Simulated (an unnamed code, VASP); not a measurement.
## BiS in VASP and in the unnamed code

INCAR

```
PREC = Accurate
ENCUT = 600
EDIFF = 1E-7
ISMEAR = 0
SIGMA = 0.1
LREAL = False
LASPH = True
NELM = 100
ALGO = Normal
ISIF = 3
LWAVE = False
LCHARG = False
GGA = PS
IBRION = 2
NSW = 80
EDIFFG = -0.05
```

KPOINTS

```
regular mesh
0
Gamma
  8 8 8
```

The input POSCAR:

```
BiS
1.0
    0.0000000000      2.4608775092      2.4608775092
    2.4608775092      0.0000000000      2.4608775092
    2.4608775092      2.4608775092      0.0000000000
Bi S
1 1
Direct
    0.5000000000      0.5000000000      0.5000000000
    0.0000000000      0.0000000000      0.0000000000
```

Input for the unnamed code:

```yaml
crystal:
  lattice:
    - [0.0, 2.4608775092, 2.4608775092]
    - [2.4608775092, 0.0, 2.4608775092]
    - [2.4608775092, 2.4608775092, 0.0]
  atoms:
    - { symbol: Bi, position: [0.5, 0.5, 0.5] }
    - { symbol: S, position: [0.0, 0.0, 0.0] }
basis:
  ecutwfc: 420
kpoints:
  mp_grid: { grid: [8, 8, 8] }
hamiltonian:
  xc: pbesol
scf:
  occupations: { method: gaussian, width: 0.1 }
output:
  forces: true
  stress: true
  eigenvalues: true
relax:
  adjacent_minimum: "off"
  f_tol: 0.05
  max_steps: 60
  cell: { stress_tol: 0.5 }
```

Alike in both runs: task relaxation of cell and atoms; functional PBEsol; k mesh 8 × 8 × 8; occupations gaussian, width 0.1 eV; no spin polarisation.

|  | VASP | unnamed code |
| --- | --- | --- |
| version | VASP 6.6.1 | unnamed code |
| potentials or method | VASP PAW PBE potentials, release 64 (Bi_d, S), cutoff 600 eV | scalar-relativistic, plane waves, PAW |
| valence electrons in the cell | 21 | 21 |

The unnamed code gave:

- gap on the k mesh at the Fermi level, each at its own relaxed structure (eV): none
- relaxed volume (Å³/atom): 25.12
- relaxed cell length with the largest relative difference (Å): 4.142

Problem. Estimate VASP's values.

Solution. gap on the k mesh at the Fermi level, each at its own relaxed structure (eV): none; relaxed volume (Å³/atom): 25.14; relaxed cell length with the largest relative difference (Å): 4.143.

VASP's potentials were made for PBE, not for PBEsol. A gap of «none» marks a metal or a gap that the smearing closes.

Spin-orbit coupling is off throughout. Noted on VASP's run: the volume moved by over 15 %.

Time and hardware:

|  | VASP | unnamed code |
| --- | --- | --- |
| wall time | not given | 9.2 s |
| run on | 1 core | 1 thread |
| processor | Intel Xeon 6975P-C (Granite Rapids) | Arm Neoverse V2 |
| launch command | `mpirun -np 1 vasp_std > vasp.out` | `dft run input.yaml --threads 1 --pin off --max-ram 2560MiB --backend cpu --events-out ev --progress --plain --runs-dir out` |

Each run was timed once on a shared host, so it is rough. The unnamed code's time covers its whole relaxation, of 10 steps. The unnamed code was a development build.
